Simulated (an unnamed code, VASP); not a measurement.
**One calculation of Fe, two programs**

File POSCAR:

```
Fe
1.0
    2.4214045581      0.0000000000      0.0000000000
    0.0000000000      2.4214045581      0.0000000000
    0.0000000000      0.0000000000      3.6811567643
Fe
2
Direct
    1.0000000000      1.0000000000      0.0000000000
    0.5000000000      0.5000000000      0.5000000000
```

INCAR.step1

```
SYSTEM = Fe
PREC = Accurate
ENCUT = 520
EDIFF = 1E-5
ISMEAR = -1
SIGMA = 0.1
LREAL = .False.
LASPH = .True.
NELM = 150
ALGO = Normal
ISIF = 2
LWAVE = .True.
ISPIN = 2
MAGMOM = 1.537 -1.537
LORBIT = 11
LMAXMIX = 4
GGA = PE
NBANDS = 19
KPAR = 2
```

Contents of INCAR.step2:

```
SYSTEM = Fe
PREC = Accurate
ENCUT = 520
EDIFF = 1E-7
ISMEAR = -1
SIGMA = 0.1
LREAL = .False.
LASPH = .True.
NELM = 150
ALGO = Normal
ISIF = 2
LWAVE = .False.
LCHARG = .True.
ISPIN = 2
MAGMOM = 1.537 -1.537
LORBIT = 11
LMAXMIX = 4
GGA = PE
LHFCALC = .True.
HFSCREEN = 0.2079
PRECFOCK = Normal
LVHAR = .True.
ISTART = 1
NBANDS = 19
KPAR = 2
```

KPOINTS

```
regular mesh
0
Gamma
  7 7 5
  0 0 0
```

Input for the unnamed code:

```yaml
crystal:
  lattice:
    - [2.4214045581, 0.0, 0.0]
    - [0.0, 2.4214045581, 0.0]
    - [0.0, 0.0, 3.6811567643]
  atoms:
    - { symbol: Fe, position: [1.0, 1.0, 0.0], spin: 1.537 }
    - { symbol: Fe, position: [0.5, 0.5, 0.5], spin: -1.537 }
hamiltonian:
  xc: hse06
  pseudopotentials:
    kind: paw
    paw:
      Fe: "pseudopotentials/Fe.paw"
basis:
  ecutwfc: 420
  fft_grid_basis: typed
kpoints:
  mp_grid: { grid: [7, 7, 5], shift: [0, 0, 0] }
magnetization:
  spin_polarized: true
scf:
  occupations: { method: fermi_dirac, width: 0.1 }
```

Alike in both runs: task single point; functional HSE06; k mesh 7 × 7 × 5; occupations fermi-dirac, width 0.1 eV; collinear spin.

|  | VASP | unnamed code |
| --- | --- | --- |
| version | VASP 6.6.1 | unnamed code |
| potentials or method | VASP PAW PBE potentials, release 64 (Fe) | plane waves (420 eV) with PAW, scalar-relativistic |
| plane-wave cutoff (eV) | 520 | 420 |
| valence electrons in the cell | 16 | 32 |

```tsv
	VASP	unnamed code	unnamed code less VASP
net moment per atom (μB)	0.00	0.00	0.000
size of the moment on the site where the two differ most (μB)	2.90	2.87	-0.031
```

Site moments also hang on the region over which each program counts them. VASP's potentials hold 16 valence electrons a cell and the unnamed code's 32, so a difference there can come from the potentials and not from the codes. The unnamed code's warnings: filled band counts differ across k points, stability check not made.

The k mesh is coarse, so the values compare programs but aren't converged.

How long it took:

- unnamed code: 14 s of wall time on 4 threads of an Arm Neoverse V2, started by `dft run input.yaml --threads 4 --pin off --max-ram 8192MiB --backend cpu --events-out ev --progress --plain --runs-dir out`.

Each time is that of a single run on a shared host, so it is rough. A run may also have computed things that aren't shown. The unnamed code was a development build. These times show the scale of the cost.
